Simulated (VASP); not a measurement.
A run of VASP 6.6.1 is set up as follows.

The input INCAR:

```
SYSTEM = Mg3SeS2
PREC = Accurate
ENCUT = 600
EDIFF = 1E-6
ISMEAR = 0
SIGMA = 0.1
LREAL = .FALSE.
LASPH = .TRUE.
NELM = 80
ALGO = Normal
ISIF = 3
LWAVE = .FALSE.
LCHARG = .FALSE.
GGA = PE
IBRION = 2
NSW = 100
EDIFFG = -0.01
```

Contents of KPOINTS:

```
Automatic mesh
0
G
  6 6 10
  0 0 0
```

File POSCAR:

```
Mg3SeS2
1.0
    7.8851776937      0.0000000000      0.0000000000
   -3.9425888469      6.8287641961      0.0000000000
    0.0000000000      0.0000000000      3.7795806513
Mg Se S
3 1 2
Direct
    0.5000000000      0.0000000000      0.0000000000
    0.0000000000      0.5000000000      0.0000000000
    0.5000000000      0.5000000000      0.0000000000
    0.0000000000      0.0000000000      0.5000000000
    0.3333333333      0.6666666667      0.0000000000
    0.6666666667      0.3333333333      0.0000000000
```

Potentials or basis: VASP PAW PBE potentials, release 64 (Mg, Se, S).

The run is started by

```console
$ cat potpaw_PBE.64/Mg/POTCAR potpaw_PBE.64/Se/POTCAR potpaw_PBE.64/S/POTCAR > POTCAR
$ mpirun -np 1 vasp_std > vasp.out
```

Estimate the relaxed volume.

35.06 Å³/atom.

What does it give for the space group after relaxing (to 0.1 Å)?

P6/mmm (No. 191).

The path:
```tsv
step	energy change (eV)	largest force (eV/Å)	pressure (GPa)	volume (Å³)
1	0.0000	0.0000	0.03	203.52
2	-0.0034	0.0000	0.15	203.69
3	-0.0064	0.0000	0.40	204.02
4	-0.0085	0.0000	0.33	205.00
5	-0.0126	0.0000	0.14	207.96
6	-0.0114	0.0000	-0.20	213.92
7	-0.0135	0.0000	0.00	210.36
```

The PBE cell relaxation behind this (6 atoms in its input) took 11 min on one MPI rank of Intel Xeon 8481C. The host was shared with other jobs, which can slow a run.
